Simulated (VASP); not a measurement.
# SiO2 (P3_121) in VASP: relaxation of cell and atoms with r2SCAN

Aim: the relaxation of cell and atoms of SiO2 with r2SCAN.

Everything below comes from runs of VASP 6.6.1. Logs are shortened: lines on timing, memory, paths and dates and some standing lists are left out, and cuts for length are marked.

## Step 1: The cell of the first run

The structure is trigonal, space group P3_121 (No. 152). The conventional cell has a = 4.913 Å, b = 4.913 Å, c = 5.405 Å, α = 90.00°, β = 90.00°, γ = 120.00°. Within 2.1 Å of Si (site symmetry 2) lie 4 O at 1.61 Å. O (site symmetry 1) has 2 Si at 1.61 Å within 2.1 Å.

## Step 2: Relaxation of cell and atoms, r2SCAN

Contents of POSCAR:

```
SiO2
1.0
    4.9129987838      0.0000000000      0.0000000000
   -2.4564993919      4.2547817555      0.0000000000
    0.0000000000      0.0000000000      5.4050000000
Si O
3 6
Direct
    0.4650000000      0.0000000000      0.3333333333
    0.0000000000      0.4650000000      0.6666666667
    0.5350000000      0.5350000000      0.0000000000
    0.4150000000      0.2720000000      0.2130000000
    0.7280000000      0.1430000000      0.5463333333
    0.8570000000      0.5850000000      0.8796666667
    0.2720000000      0.4150000000      0.7870000000
    0.1430000000      0.7280000000      0.4536666667
    0.5850000000      0.8570000000      0.1203333333
```

Contents of INCAR.step1:

```
PREC = Accurate
ENCUT = 600
ISMEAR = 0
SIGMA = 0.02
LREAL = False
LASPH = True
NELM = 80
GGA = PE
ALGO = Normal
EDIFF = 1E-4
LWAVE = True
LCHARG = False
```

Contents of INCAR.step2:

```
PREC = Accurate
ENCUT = 600
EDIFF = 1E-6
ISMEAR = 0
SIGMA = 0.02
LREAL = False
LASPH = True
NELM = 80
ALGO = Normal
ISIF = 3
LWAVE = False
LCHARG = False
METAGGA = R2SCAN
LMIXTAU = True
IBRION = 2
NSW = 100
EDIFFG = -0.005
ISTART = 1
```

Contents of KPOINTS:

```
Automatic mesh
0
Gamma
  6 6 4
```

Potentials or basis: VASP PAW PBE potentials, release 64 (Si, O).

Command:

```
> cat potpaw_PBE.64/Si/POTCAR potpaw_PBE.64/O/POTCAR > POTCAR
> cp INCAR.step1 INCAR
> mpirun -np 1 vasp_std > vasp.out
> cp INCAR.step2 INCAR
> mpirun -np 1 vasp_std > vasp.out
```

OUTCAR:

```text
PREC = Accurate
   ENCUT = 600
   EDIFF = 1E-6
   ISMEAR = 0
   LREAL = False
   LASPH = True
   NELM = 80
   ISIF = 3
   METAGGA = R2SCAN
   IBRION = 2
   NSW = 100
   EDIFFG = -0.005
   ISTART = 1

 ion  position               nearest neighbor table
   1  0.465  0.000  0.333-   9 1.61   5 1.61   4 1.61   8 1.61   3 3.06   3 3.06   2 3.06   2 3.06

   2  0.000  0.465  0.667-   8 1.61   6 1.61   7 1.61   5 1.61   3 3.06   3 3.06   1 3.06   1 3.06

   3  0.535  0.535  0.000-   4 1.61   7 1.61   9 1.61   6 1.61   1 3.06   1 3.06   2 3.06   2 3.06

   4  0.415  0.272  0.213-   3 1.61   1 1.61
   5  0.728  0.143  0.546-   1 1.61   2 1.61
   6  0.857  0.585  0.880-   2 1.61   3 1.61
   7  0.272  0.415  0.787-   3 1.61   2 1.61
   8  0.143  0.728  0.454-   2 1.61   1 1.61
   9  0.585  0.857  0.120-   1 1.61   3 1.61

  LATTYP: Found a hexagonal cell.
 ALAT       =     4.9129987838
 C/A-ratio  =     1.1001427515

  Lattice vectors:

 A1 = (   4.9129987838,   0.0000000000,   0.0000000000)
 A2 = (  -2.4564993919,   4.2547817555,   0.0000000000)
 A3 = (   0.0000000000,   0.0000000000,   5.4050000000)

Analysis of symmetry for initial positions (statically):
=====================================================================
 Subroutine PRICEL returns:
 Original cell was already a primitive cell.

 Routine SETGRP: Setting up the symmetry group for a
 hexagonal supercell.

 Subroutine GETGRP returns: Found  6 space group operations
 (whereof  2 operations were pure point group operations)
 out of a pool of 24 trial point group operations.

The static configuration has the point symmetry C_2 .
 The point group associated with its full space group is D_3 .

Analysis of symmetry for dynamics (positions and initial velocities):
=====================================================================
 Subroutine PRICEL returns:
 Original cell was already a primitive cell.

 Routine SETGRP: Setting up the symmetry group for a
 hexagonal supercell.

 Subroutine GETGRP returns: Found  6 space group operations
 (whereof  2 operations were pure point group operations)
 out of a pool of 24 trial point group operations.

The dynamic configuration has the point symmetry C_2 .
 The point group associated with its full space group is D_3 .

 Subroutine INISYM returns: Found  6 space group operations
 (whereof  2 operations are pure point group operations),
 and found     1 'primitive' translations

[... 109 lines left out ...]
   EDIFFG = -.5E-02   stopping-criterion for IOM
   NSW    =    100    number of steps for IOM
   IBRION =      2    ionic relax: 0-MD 1-quasi-New 2-CG
   NFREE  =      1    steps in history (QN), initial steepest desc. (CG)
   ISIF   =      3    stress and relaxation
   ISYM   =      2    0-nonsym 1-usesym 2-fastsym
   POTIM  = 0.5000    time-step for ionic-motion
   TEBEG  =    0.0;   TEEND  =   0.0 temperature during run
   PSTRESS=    0.0 pullay stress
   NELECT =      48.0000    total number of electrons
   NUPDOWN=      -1.0000    fix difference up-down
   EMIN   =  10.00;   EMAX   =-10.00  energy-range for DOS
   EFERMI =   0.00;   METHOD = LEGACY
   ISMEAR =     0;   SIGMA  =   0.02  broadening in eV -4-tet -1-fermi 0-gaus
   EFERMI_NEDOS =   21; number of points for ismear=-14 and -15
   IALGO  =     38    algorithm
   IMIX   =      4    mixing-type and parameters
     AMIX     =   0.40;   BMIX     =  1.00
     AMIX_MAG =   1.60;   BMIX_MAG =  1.00
  volume/ion in A,a.u.               =      12.55        84.72
  Fermi-wavevector in a.u.,A,eV,Ry     =   1.230690  2.325667 20.607357  1.514598
  Thomas-Fermi vector in A             =   2.365529
   LORBIT       =      0    0 simple, 1 ext, 2 COOP (PROOUT), +10 PAW based schemes
   METAGGA = R2SCAN    functional components
   LHFCALC =     F    Hartree Fock is set to
   AEXX    =    0.0000 exact exchange contribution
   IVDW    =     0    specifies the selected vdW correction
   LEPSILON=     F    determine dielectric tensor
   LRPA    =     F    only Hartree local field effects (RPA)
 conjugate gradient relaxation of ions
 non-spin polarized calculation
 Gauss-broadening in eV      SIGMA  =   0.02
  energy-cutoff  :      600.00
  volume of cell :      112.98
 maximum number of plane-waves:      3783
 NGX is ok and might be reduce to    40
   NGX = 19   NGY = 19   NGZ = 21

--------------------------------------- Ionic step        1  -------------------------------------------

 number of electron      48.0000009 magnetization

 Free energy of the ion-electron system (eV)
  ---------------------------------------------------
  ext. energy  EPLUGINS =         0.00000000
  ---------------------------------------------------
  free energy    TOTEN  =       -89.42897545 eV

  energy without entropy =      -89.42897545  energy(sigma->0) =      -89.42897545

------------------------ aborting loop because EDIFF is reached ----------------------------------------

  FORCE on cell =-STRESS in cart. coord.  units (eV):
  Direction    XX          YY          ZZ          XY          YZ          ZX
  --------------------------------------------------------------------------------------
  -------------------------------------------------------------------------------------
  Total        0.7359205      0.7359205      1.9902984      0.0000000      0.0000000      0.0000000
  in kB       10.4357065     10.4357065     28.2233875      0.0000000      0.0000000      0.0000000
  external PRESSURE =      16.3649335 kB  Pullay stress =       0.0000000 kB
[... 110 lines left out ...]
  FREE ENERGIE OF THE ION-ELECTRON SYSTEM (eV)
  ---------------------------------------------------
  free  energy   TOTEN  =       -89.4450851186 eV

  energy  without entropy=      -89.4450851186  energy(sigma->0) =      -89.44508512

[... ionic steps 4 to 10 ...]

--------------------------------------- Ionic step       11  -------------------------------------------

 number of electron      48.0000004 magnetization

------------------------ aborting loop because EDIFF is reached ----------------------------------------
[... 81 lines left out ...]
--------------------------------------- Ionic step       13  -------------------------------------------

 number of electron      48.0000004 magnetization

 Free energy of the ion-electron system (eV)
  ---------------------------------------------------
  ext. energy  EPLUGINS =         0.00000000
  ---------------------------------------------------
  free energy    TOTEN  =       -89.45561378 eV

  energy without entropy =      -89.45561378  energy(sigma->0) =      -89.45561378

 E-fermi :   0.7578     XC(G=0):  -9.7121

 val. band max:        0.6178940627   @ k =   0.3333   0.3333   0.0000
 cond. band min:       7.2259456671   @ k =   0.0000   0.0000   0.0000
 fundamental gap:      6.6080516044
 Fermi energy:         0.7577599974

 k-point     1 :       0.0000    0.0000    0.0000
  band No.  band energies     occupation
      1     -19.7721      2.00000
      2     -18.2682      2.00000
      3     -18.2682      2.00000
      4     -17.6439      2.00000
      5     -17.6164      2.00000
      6     -17.6164      2.00000
[... 793 lines left out ...]
  FREE ENERGIE OF THE ION-ELECTRON SYSTEM (eV)
  ---------------------------------------------------
  free  energy   TOTEN  =       -89.4556137759 eV

  energy  without entropy=      -89.4556137759  energy(sigma->0) =      -89.45561378

 reached required accuracy - stopping structural energy minimisation
```

It took 30 min on 1 thread of AMD EPYC 9R45 (Zen 5), shared host; peak memory 0.29 GiB.

Results:

| Quantity | Value |
| --- | --- |
| Free energy | -89.4556 eV |
| Relaxed volume | 12.60 Å³/atom |
| Relaxed cell | a = 4.917 Å, b = 4.917 Å, c = 5.415 Å, α = 90.00°, β = 90.00°, γ = 120.00° |
| Space group after relaxing (to 0.1 Å) | P3_121 (No. 152) |
| Energy gained by relaxing | 3.0 meV/atom |
| Ionic steps | 13 |
| Pressure after relaxing | 0.0 GPa |
| Largest force after relaxing | 0.004 eV/Å |
| Band gap on the k mesh | 6.61 eV (least direct gap 6.91 eV) |

Forces on the atoms (eV/Å):
```
Si   0.000  0.000  0.000
Si   0.000  0.000  0.000
Si   0.000  0.000  0.000
O    0.000  0.004  0.000
O   -0.004 -0.002  0.000
O    0.003 -0.002  0.000
O    0.003  0.002  0.000
O    0.000 -0.004  0.000
O   -0.004  0.002  0.000
```

Step by step:
| step | energy change (eV) | largest force (eV/Å) | pressure (GPa) | volume (Å³) |
| --- | --- | --- | --- | --- |
| 1 | 0.0000 | 0.5184 | 1.64 | 112.98 |
| 2 | 0.0659 | 1.2838 | -2.56 | 115.09 |
| 3 | -0.0161 | 0.3200 | 0.22 | 113.62 |
| 4 | -0.0221 | 0.1203 | -1.24 | 114.18 |
| 5 | -0.0224 | 0.0916 | -0.98 | 114.08 |
| 6 | -0.0265 | 0.0258 | 0.12 | 113.34 |
| 7 | -0.0265 | 0.0197 | 0.05 | 113.40 |
| 8 | -0.0265 | 0.0248 | 0.02 | 113.41 |
| 9 | -0.0265 | 0.0500 | -0.04 | 113.43 |
| 10 | -0.0266 | 0.0076 | 0.00 | 113.42 |
| 11 | -0.0266 | 0.0035 | -0.03 | 113.42 |
| 12 | -0.0266 | 0.0061 | -0.07 | 113.43 |
| 13 | -0.0266 | 0.0039 | 0.01 | 113.38 |

Final structure:
```
Si O
1.0
     4.91690    0.00000    0.00000
    -2.45845    4.25816    0.00000
     0.00000    0.00000    5.41533
Si O
3 6
Direct
  0.46839 0.00000 0.33333
  0.00000 0.46839 0.66667
  0.53161 0.53161 0.00000
  0.41316 0.26974 0.21580
  0.73026 0.14342 0.54913
  0.85658 0.58684 0.88246
  0.26974 0.41316 0.78420
  0.14342 0.73026 0.45087
  0.58684 0.85658 0.11754
```

Levels at points of the mesh, in eV from the valence-band top:
| k point | band 20 | band 21 | band 22 | band 23 | band 24 | band 25 | band 26 | band 27 | band 28 | band 29 |
| --- | --- | --- | --- | --- | --- | --- | --- | --- | --- | --- |
| (0.00, 0.00, 0.00) | -1.02 | -1.02 | -0.72 | -0.30 | -0.30 | 6.61 | 10.08 | 10.08 | 10.61 | 10.61 |
| (0.50, 0.00, 0.00) | -1.12 | -1.04 | -0.78 | -0.27 | -0.04 | 8.98 | 9.71 | 10.49 | 10.53 | 11.33 |
| (0.00, 0.00, 0.50) | -1.52 | -1.22 | -0.23 | -0.23 | -0.09 | 8.61 | 8.61 | 9.75 | 10.61 | 10.61 |
| (0.50, 0.00, 0.50) | -1.14 | -0.89 | -0.85 | -0.60 | -0.19 | 9.79 | 10.22 | 10.34 | 10.54 | 10.94 |

Caveat: the PAW data sets were made with another functional, which shifts forces and pressure a little. r2SCAN opens gaps a little over a GGA but as a rule still falls short of measured ones.
